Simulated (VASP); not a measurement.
# Ta18N17 (a cell with a defect) in VASP: single point with LDA

Aim: the single point of Ta18N17 (a cell with a defect) with LDA.

Everything below comes from runs of VASP 6.6.1. Logs are shortened: lines on timing, memory, paths and dates and some standing lists are left out, and cuts for length are marked.

### Step 1. The cell of the first run

The cell holds a defect, 35 atoms: a = 8.969 Å, b = 8.969 Å, c = 5.792 Å, α = 90.00°, β = 90.00°, γ = 120.00°.

### Step 2. Single point, LDA

The input, INCAR:

```
  ALGO = Normal
  EDIFF = 1E-6
  ENCUT = 520
  GGA = CA
  GGA_COMPAT = F
  ISIF = 2
  ISMEAR = 1
  LASPH = T
  LCHARG = F
  LREAL = Auto
  LWAVE = F
  NBANDS = 164
  NELM = 120
  PREC = Accurate
  SIGMA = 0.1
```

The input, KPOINTS:

```
k-points
0
Gamma
  2 2 3
```

The input, POSCAR:

```
Ta18N17
1.0
    7.7675072900      4.4845723700      0.0000000000
   -7.7675072400      4.4845724500      0.0000000000
    0.0000000000      0.0000000000      5.7917586600
Ta N
18 17
Direct
   -0.0043546200     -0.0023434500     -0.0006191800
    0.3345816000      0.6655493700      0.0011102400
    0.6607343500      0.3289132700     -0.0001232100
   -0.0010984400      0.6671023200      0.2568856900
    0.3077166800      0.3392600400      0.2247393300
    0.6645132600     -0.0024378100      0.2558905800
   -0.0065087800      0.3333407800      0.2473490300
    0.3325042300      0.0019048900      0.2560895200
    0.6533590400      0.6578155600      0.2663778300
    0.0027653800      0.0035579000      0.4988442000
    0.3369729100      0.6645308900      0.5036806200
    0.6764766700      0.3373865400      0.5241226700
    0.0010635500      0.6687481300      0.7551018800
    0.3447361700      0.3360173000      0.7285981000
    0.6635459400     -0.0035594800      0.7560461600
   -0.0020657200      0.3337321300      0.7456884900
    0.3316091600     -0.0034323300      0.7564070600
    0.6707332000      0.6718155900      0.7610710700
    0.1279071200      0.8678643000      0.0056069200
    0.4647006600      0.5319860600     -0.0084177400
    0.7928748500      0.1999290700      0.0023572100
    0.0701700200      0.5365620700      0.0011194300
    0.3983609600      0.2002822900      0.0009861800
    0.7353957300      0.8663939000      0.0120341000
    0.1180500900      0.2563958600     -0.0226681100
    0.4636586600      0.9272006900      0.0081561600
    0.7927807200      0.5907694800      0.0148432100
    0.1328916700      0.8708995900      0.5031519000
    0.7978874200      0.1960254700      0.5026364200
    0.0730388200      0.5384407800      0.5021618000
    0.4933814200      0.3705535200      0.4076624500
    0.7360663200      0.8661479200      0.5051410800
    0.1336563600      0.2701850500      0.4977039400
    0.4608164900      0.9282215400      0.5031740700
    0.8017508100      0.6017316700      0.5108622300
```

Potentials or basis: VASP PAW LDA potentials, release 64 (Ta_pv, N).

Command:

```
$ cat potpaw_LDA.64/Ta_pv/POTCAR potpaw_LDA.64/N/POTCAR > POTCAR
$ mpirun -np 1 vasp_std > vasp.out
```

OUTCAR:

```text
EDIFF = 1E-6
   ENCUT = 520
   GGA = CA
   ISIF = 2
   ISMEAR = 1
   LASPH = T
   LREAL = Auto
   NELM = 120
   PREC = Accurate

 ion  position               nearest neighbor table
   1  0.996  0.998  0.999-  25 2.01  24 2.02  19 2.04  10 2.89  10 2.90   5 3.22  18 3.23  15 3.29
                            13 3.29   6 3.32  17 3.33   4 3.33  16 3.34   7 3.34   8 3.35   9 3.43
   2  0.335  0.666  0.001-  26 2.03  20 2.05  22 2.05  11 2.88  11 2.91   5 3.10   9 3.28  15 3.28
                            18 3.29  17 3.30   6 3.32  13 3.33   7 3.34  16 3.34   4 3.36   8 3.37
   3  0.661  0.329  1.000-  21 2.03  27 2.04  23 2.04  12 2.76  12 3.04  14 3.27  17 3.28   8 3.29
                             7 3.29  15 3.31  18 3.33   6 3.34  16 3.34   9 3.36  13 3.36   4 3.38
   4  0.999  0.667  0.257-  30 2.14  27 2.14  35 2.14  19 2.15  28 2.15  22 2.17  13 2.89  13 2.91
                             7 2.97   8 3.00   9 3.06  12 3.31  10 3.31   1 3.33   2 3.36  11 3.36
   5  0.308  0.339  0.225-  31 1.87  25 2.06  33 2.09  20 2.09  23 2.22   7 2.80  14 2.89  14 2.94
                             9 3.00   2 3.10   8 3.15   1 3.22  11 3.23  10 3.29   3 3.47
   6  0.665  0.998  0.256-  29 2.12  24 2.13  26 2.14  34 2.15  32 2.15  21 2.16  15 2.89  15 2.90
                             7 2.98   8 3.00   9 3.00  11 3.29   2 3.32  10 3.32   1 3.32   3 3.34
   7  0.993  0.333  0.247-  21 2.13  22 2.14  29 2.15  33 2.17  30 2.18  25 2.22   5 2.80  16 2.89
                            16 2.91   4 2.97   6 2.98  12 3.28   3 3.29  10 3.34   2 3.34   1 3.34
   8  0.333  0.002  0.256-  28 2.13  34 2.14  23 2.16  26 2.16  19 2.17  17 2.89  17 2.90   6 3.00
                             4 3.00   5 3.15  10 3.28   3 3.29   1 3.35  11 3.37   2 3.37  12 3.42
   9  0.653  0.658  0.266-  32 2.14  35 2.17  20 2.18  27 2.19  24 2.20  31 2.38  18 2.87  18 2.93
                             5 3.00   6 3.00   4 3.06  11 3.18   2 3.28  12 3.34   3 3.36  10 3.40
  10  0.003  0.004  0.499-  28 2.04  33 2.07  32 2.07   1 2.89   1 2.90   8 3.28   5 3.29  14 3.31
                            16 3.31   4 3.31   6 3.32  17 3.33   7 3.34  18 3.34  13 3.34  15 3.36
  11  0.337  0.665  0.504-  34 2.05  30 2.05   2 2.88   2 2.91   9 3.18   5 3.23  14 3.25   6 3.29
                            15 3.30  18 3.32  16 3.32  17 3.34   4 3.36  13 3.36   8 3.37   7 3.37
  12  0.676  0.337  0.524-  31 1.93  29 2.05  35 2.06   3 2.76   3 3.04  16 3.17  14 3.20  13 3.23
                             7 3.28  15 3.29   4 3.31  18 3.32   9 3.34  17 3.36   6 3.37   8 3.42
  13  0.001  0.669  0.755-  35 2.12  22 2.13  19 2.13  28 2.16  30 2.16  27 2.22   4 2.89   4 2.91
                            17 2.95  18 2.98  16 2.99  12 3.23   1 3.29   2 3.33  10 3.34  11 3.36
  14  0.345  0.336  0.729-  33 2.15  20 2.16  23 2.19  31 2.22  25 2.30   5 2.89   5 2.94  18 2.97
[... 6 lines left out ...]
                            15 2.98  14 2.99   3 3.28   2 3.30   1 3.33  10 3.33  11 3.34  12 3.36
  18  0.671  0.672  0.761-  20 2.11  24 2.12  32 2.13  35 2.15  27 2.16   9 2.87   9 2.93  15 2.94
                            14 2.97  13 2.98   1 3.23   2 3.29  11 3.32  12 3.32   3 3.33  10 3.34
  19  0.128  0.868  0.006-   1 2.04  13 2.13   4 2.15  17 2.16   8 2.17
  20  0.465  0.532  0.992-   2 2.05   5 2.09  18 2.11  14 2.16   9 2.18
  21  0.793  0.200  0.002-   3 2.03   7 2.13  15 2.14   6 2.16  16 2.20
  22  0.070  0.537  0.001-   2 2.05  13 2.13   7 2.14   4 2.17  16 2.18
  23  0.398  0.200  0.001-   3 2.04  17 2.15   8 2.16  14 2.19   5 2.22
  24  0.735  0.866  0.012-   1 2.02  18 2.12   6 2.13  15 2.17   9 2.20
  25  0.118  0.256  0.977-   1 2.01  16 2.05   5 2.06   7 2.22  14 2.30
  26  0.464  0.927  0.008-   2 2.03   6 2.14  15 2.15  17 2.16   8 2.16
  27  0.793  0.591  0.015-   3 2.04   4 2.14  18 2.16   9 2.19  13 2.22
  28  0.133  0.871  0.503-  10 2.04   8 2.13  17 2.14   4 2.15  13 2.16
  29  0.798  0.196  0.503-  12 2.05  16 2.12   6 2.12   7 2.15  15 2.16
  30  0.073  0.538  0.502-  11 2.05   4 2.14  16 2.14  13 2.16   7 2.18
  31  0.493  0.371  0.408-   5 1.87  12 1.93  14 2.22   9 2.38
  32  0.736  0.866  0.505-  10 2.07  18 2.13   9 2.14   6 2.15  15 2.16
  33  0.134  0.270  0.498-  10 2.07   5 2.09  16 2.14  14 2.15   7 2.17
  34  0.461  0.928  0.503-  11 2.05   8 2.14  17 2.14   6 2.15  15 2.17
  35  0.802  0.602  0.511-  12 2.06  13 2.12   4 2.14  18 2.15   9 2.17

  LATTYP: Found a hexagonal cell.
 ALAT       =     8.9691448222
 C/A-ratio  =     0.6457425735

  Lattice vectors:

 A1 = (   7.7675072900,   4.4845723700,   0.0000000000)
 A2 = (  -7.7675072400,   4.4845724500,   0.0000000000)
 A3 = (   0.0000000000,   0.0000000000,   5.7917586600)

Analysis of symmetry for initial positions (statically):
=====================================================================
 Subroutine PRICEL returns:
 Original cell was already a primitive cell.

 Routine SETGRP: Setting up the symmetry group for a
 hexagonal supercell.

 Subroutine GETGRP returns: Found  1 space group operations
 (whereof  1 operations were pure point group operations)
 out of a pool of 24 trial point group operations.

The static configuration has the point symmetry C_1 .

Analysis of symmetry for dynamics (positions and initial velocities):
=====================================================================
 Subroutine PRICEL returns:
 Original cell was already a primitive cell.

[... 128 lines left out ...]
 Following reciprocal coordinates:
            Coordinates               Weight
  0.000000  0.000000  0.000000      1.000000
  0.500000  0.000000  0.000000      1.000000
  0.000000  0.500000  0.000000      1.000000
  0.500000  0.500000  0.000000      1.000000
  0.000000  0.000000  0.333333      2.000000
  0.500000  0.000000  0.333333      2.000000
  0.000000  0.500000  0.333333      2.000000
  0.500000  0.500000  0.333333      2.000000
   k-points           NKPTS =      8   k-points in BZ     NKDIM =      8   number of bands    NBANDS=    164
   number of dos      NEDOS =    301   number of ions     NIONS =     35
   total plane-waves  NPLWV = 235200
   dimension x,y,z NGX =    70 NGY =   70 NGZ =   48
   dimension x,y,z NGXF=   140 NGYF=  140 NGZF=   96
   ions per type =              18  17
   NGX,Y,Z   is equivalent  to a cutoff of  12.97, 12.97, 13.78 a.u.
   NGXF,Y,Z  is equivalent  to a cutoff of  25.95, 25.95, 27.56 a.u.
 SYSTEM =  unknown system
   PREC   = accura    normal or accurate (medium, high low for compatibility)
   ISTART =      0    job   : 0-new  1-cont  2-samecut
   ICHARG =      2    charge: 1-file 2-atom 10-const
   ISPIN  =      1    spin polarized calculation?
   LNONCOLLINEAR =      F non collinear calculations
   LSORBIT =      F    spin-orbit coupling
   LASPH  =      T    aspherical Exc in radial PAW
   ENCUT  =  520.0 eV  38.22 Ry    6.18 a.u.  16.68 16.68 10.77*2*pi/ulx,y,z
   NELM   =    120;   NELMIN=  2; NELMDL= -5     # of ELM steps
   EDIFF  = 0.1E-05   stopping-criterion for ELM
   LREAL  =      T    real-space projection
   EDIFFG = 0.1E-04   stopping-criterion for IOM
   NSW    =      0    number of steps for IOM
   IBRION =     -1    ionic relax: 0-MD 1-quasi-New 2-CG
   NFREE  =      0    steps in history (QN), initial steepest desc. (CG)
   ISIF   =      2    stress and relaxation
   ISYM   =      2    0-nonsym 1-usesym 2-fastsym
   POTIM  = 0.5000    time-step for ionic-motion
   TEBEG  =    0.0;   TEEND  =   0.0 temperature during run
   PSTRESS=    0.0 pullay stress
   NELECT =     283.0000    total number of electrons
   NUPDOWN=      -1.0000    fix difference up-down
   EMIN   =  10.00;   EMAX   =-10.00  energy-range for DOS
   EFERMI =   0.00;   METHOD = LEGACY
   ISMEAR =     1;   SIGMA  =   0.10  broadening in eV -4-tet -1-fermi 0-gaus
   EFERMI_NEDOS =   21; number of points for ismear=-14 and -15
   IALGO  =     38    algorithm
   IMIX   =      4    mixing-type and parameters
     AMIX     =   0.40;   BMIX     =  1.00
     AMIX_MAG =   1.60;   BMIX_MAG =  1.00
  volume/ion in A,a.u.               =      11.53        77.80
  Fermi-wavevector in a.u.,A,eV,Ry     =   1.454530  2.748663 28.785256  2.115657
  Thomas-Fermi vector in A             =   2.571670
   LORBIT       =      0    0 simple, 1 ext, 2 COOP (PROOUT), +10 PAW based schemes
   GGA     = CA    functional components
   LHFCALC =     F    Hartree Fock is set to
   AEXX    =    0.0000 exact exchange contribution
   IVDW    =     0    specifies the selected vdW correction
   LEPSILON=     F    determine dielectric tensor
   LRPA    =     F    only Hartree local field effects (RPA)
 non-spin polarized calculation
 Methfessel and Paxton  Order N= 1 SIGMA  =   0.10
  energy-cutoff  :      520.00
  volume of cell :      403.50
 maximum number of plane-waves:     10872
 NGX is ok and might be reduce to    70

 number of electron     282.9999997 magnetization

 Free energy of the ion-electron system (eV)
  ---------------------------------------------------
  ext. energy  EPLUGINS =         0.00000000
  ---------------------------------------------------
  free energy    TOTEN  =      -427.80649663 eV

  energy without entropy =     -427.80384551  energy(sigma->0) =     -427.80561292

 E-fermi :   7.8369     XC(G=0): -13.2135

 val. band max:        7.7926885000   @ k =   0.0000   0.5000   0.3333
 cond. band min:       7.8465582796   @ k =   0.0000   0.0000   0.3333
 fundamental gap:      0.0538697796
 Fermi energy:         7.8368673819

 k-point     1 :       0.0000    0.0000    0.0000
  band No.  band energies     occupation
      1     -28.2778      2.00000
      2     -28.2362      2.00000
      3     -28.1860      2.00000
      4     -28.0392      2.00000
      5     -27.9848      2.00000
      6     -27.9645      2.00000
[... 1237 lines left out ...]
    152       9.2185     -0.00000
    153       9.3330     -0.00000
 [bands above 153 left out]

------------------------ aborting loop because EDIFF is reached ----------------------------------------

  FORCE on cell =-STRESS in cart. coord.  units (eV):
  Direction    XX          YY          ZZ          XY          YZ          ZX
  --------------------------------------------------------------------------------------
  -------------------------------------------------------------------------------------
  Total       -5.2789678    -12.3817478     -3.2403709      3.8432381      8.9520364      6.8365802
  in kB      -20.9612141    -49.1642451    -12.8665510     15.2603576     35.5458790     27.1460304
  external PRESSURE =     -27.6640034 kB  Pullay stress =       0.0000000 kB

 VOLUME and BASIS-vectors are now :
 -----------------------------------------------------------------------------
  energy-cutoff  :      520.00
  volume of cell :      403.50
      direct lattice vectors                 reciprocal lattice vectors
     7.767507290  4.484572370  0.000000000     0.064370716  0.111493349  0.000000000
    -7.767507240  4.484572450  0.000000000    -0.064370715  0.111493350  0.000000000
     0.000000000  0.000000000  5.791758660     0.000000000  0.000000000  0.172659128

 POSITION                                       TOTAL-FORCE (eV/Angst)
 -----------------------------------------------------------------------------------
     -0.01562      8.93911      5.78817        -0.002759      0.001764     -0.010173
     -2.57079      4.48516      0.00643        -0.000122     -0.005614      0.002921
      2.57742      4.43815      5.79105        -0.003725      0.006566     -0.031927
      2.57725      7.47132      1.48782         0.004274      0.005330      0.005991
     -0.24501      2.90141      1.30164         0.038259      0.072134     -0.063285
     -2.58696      7.45370      1.48206         0.000883      0.001133     -0.003159
[... 27 lines left out ...]
     -3.63057      6.22924      2.91426         0.013505     -0.040212      0.006929
      1.55365      6.29402      2.95879         0.021883     -0.042786      0.009569
 -----------------------------------------------------------------------------------
    total drift:                               -0.002595      0.002453      0.002529

  FREE ENERGIE OF THE ION-ELECTRON SYSTEM (eV)
  ---------------------------------------------------
  free  energy   TOTEN  =      -427.8064966252 eV

  energy  without entropy=     -427.8038455119  energy(sigma->0) =     -427.80561292
```

It took 67 min on 1 thread of Intel Xeon 8259CL, shared host; peak memory 0.59 GiB.

What came out:

```yaml
Free_energy: -427.8065 eV
Pressure: -2.8 GPa
Largest_force: 0.118 eV/Å
Band_gap_on_the_k_mesh: zero (an odd number of electrons rules out a gap without spin polarisation)
```

Forces in eV/Å, atoms in the order of the input:
```
Ta  -0.003  0.002 -0.010
Ta   0.000 -0.006  0.003
Ta  -0.004  0.007 -0.032
Ta   0.004  0.005  0.006
Ta   0.038  0.072 -0.063
Ta   0.001  0.001 -0.003
Ta   0.022  0.005 -0.006
Ta   0.065 -0.057 -0.059
Ta   0.045  0.020 -0.040
Ta  -0.022 -0.007  0.004
Ta  -0.082 -0.003 -0.019
Ta  -0.078  0.074 -0.013
Ta  -0.001  0.005 -0.008
Ta  -0.049  0.015  0.072
Ta  -0.003  0.000  0.001
Ta   0.005 -0.005 -0.008
Ta   0.027 -0.039  0.049
Ta   0.022  0.025  0.043
N   -0.042  0.003  0.001
N   -0.069 -0.005 -0.005
N   -0.059 -0.004 -0.004
N    0.023  0.041  0.005
N    0.029  0.036 -0.021
N    0.030  0.044 -0.007
N    0.001 -0.077  0.009
N    0.020 -0.041 -0.004
N    0.022 -0.026 -0.013
N   -0.060  0.034 -0.003
N   -0.033 -0.007  0.003
N    0.029  0.048 -0.001
N    0.019 -0.047  0.107
N    0.019  0.006  0.003
N    0.045 -0.037 -0.001
N    0.014 -0.040  0.007
N    0.022 -0.043  0.010
```

Stress tensor (GPa, compression positive):
```
-2.10  1.53  2.71
 1.53 -4.92  3.55
 2.71  3.55 -1.29
```

Caveat: the k points lie up to 0.40 Å⁻¹ apart, too coarse for converged energies and pressures of a metal; spin-orbit coupling is left out, which moves the levels of the heavy elements; an odd number of electrons without spin polarisation forces a metal; a magnetic or distorted state may lie lower.

The gap in the log of VASP goes by the Fermi energy; the results here count the filled bands.